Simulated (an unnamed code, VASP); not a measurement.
## Two plane-wave programs on Sb5Se

```
Sb Se
1.0
     3.49519    0.00000    0.00000
     0.00000    3.49519    0.00000
     0.00000    0.00000   12.98101
Sb Se
5 1
Direct
  0.50000 0.50000 0.32380
  0.50000 0.50000 0.67620
  0.00000 0.00000 0.14530
  0.00000 0.00000 0.85470
  0.00000 0.00000 0.50000
  0.50000 0.50000 0.00000
```

Change from the starting cell: species swapped into the Hf5Pb type (P4/mmm, No. 123).

Alike in both runs: functional PBE; k mesh 6 × 6 × 1; occupations gaussian, width 0.1 eV; no spin polarisation.

The unnamed code relaxed the structure, and its values are those at the end. VASP's run is a single point on that final structure, the one shown.

```csv
,VASP,unnamed code
version,VASP 6.6.1,unnamed code
potentials or method,"VASP PAW PBE potentials, release 64 (Sb, Se)","scalar-relativistic, plane waves, PAW"
plane-wave cutoff (eV),520,420
valence electrons in the cell,31,91
```

```tsv
	VASP	unnamed code	unnamed code less VASP
gap on the k mesh at the Fermi level (eV)	none	none	-
pressure (GPa)	-0.1	0.0	+0.15
rms of the force components (eV/Å)	0.003	0.005	+0.0019
```

A gap of «none» marks a metal or a gap that the smearing closes. VASP's potentials hold 31 valence electrons a cell and the unnamed code's 91, so a difference there can come from the potentials and not from the codes.

The k mesh is coarse, so the values compare programs but aren't converged. Spin-orbit coupling is off throughout.

Run times:

|  | unnamed code | VASP |
| --- | --- | --- |
| wall time | 37 s | not given |
| run on | 1 thread | 1 core |
| processor | Intel Xeon Platinum 8488C (Sapphire Rapids) | Intel Xeon 6975P-C (Granite Rapids) |
| launch command | `dft run input.yaml --threads 1 --pin off --max-ram 2560MiB --backend cpu --events-out ev --progress --plain --runs-dir out` | `mpirun -np 1 vasp_std > vasp.out` |

Each run was timed once on a host shared with other jobs, which can slow it. The unnamed code's time covers its whole relaxation, of 8 steps. The unnamed code was a development build.
